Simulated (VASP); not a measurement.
Here is a VASP 6.6.1 calculation.

Contents of INCAR:

```
SYSTEM = Li
ALGO = Normal ; EDIFF = 1E-7
EDIFFG = -0.02 ; ENCUT = 750
GGA = PS ; GGA_COMPAT = .FALSE.
IBRION = 2 ; ISIF = 3
ISMEAR = 0 ; IVDW = 13
LASPH = .TRUE. ; LCHARG = .FALSE.
LREAL = .FALSE. ; LWAVE = .FALSE.
NELM = 120 ; NELMIN = 4
NSW = 60 ; PREC = Accurate
SIGMA = 0.1
```

File KPOINTS:

```
k-points
0
G
  10 10 10
  0 0 0
```

Contents of POSCAR:

```
Li
1.0
   -1.7546500000      1.7546500000      1.7546500000
    1.7546500000     -1.7546500000      1.7546500000
    1.7546500000      1.7546500000     -1.7546500000
Li
1
Direct
    0.0000000000      0.0000000000      0.0000000000
```

Potentials or basis: VASP PAW PBE potentials, release 64 (Li_sv).

The run is started by

```bash
$ cat potpaw_PBE.64/Li_sv/POTCAR > POTCAR
$ mpirun -np 1 vasp_std > vasp.out
```

Task: Estimate the space group after relaxing (to 0.1 Å).

Result: Im-3m (No. 229).

Task: Predict the band gap on the k mesh.

Result: Zero (an odd number of electrons rules out a gap without spin polarisation).

Task: Estimate the dispersion energy per atom.

Result: -0.011 eV.

Task: What does it give for the relaxed volume?

Result: 20.17 Å³/atom.

Step by step:
```csv
step,energy change (eV),largest force (eV/Å),pressure (GPa),volume (Å³)
1,0.0000,0.0000,-0.96,21.61
2,-0.0021,0.0000,-0.74,21.21
3,-0.0048,0.0000,-0.08,20.17
```

Caveat: the PAW data sets were made with another functional, which shifts forces and pressure a little.

Time and hardware: the PBEsol+D4 cell relaxation behind this took 22 s (wall time) on one MPI rank of Intel Xeon 8481C. The host was shared, so the time is rough.
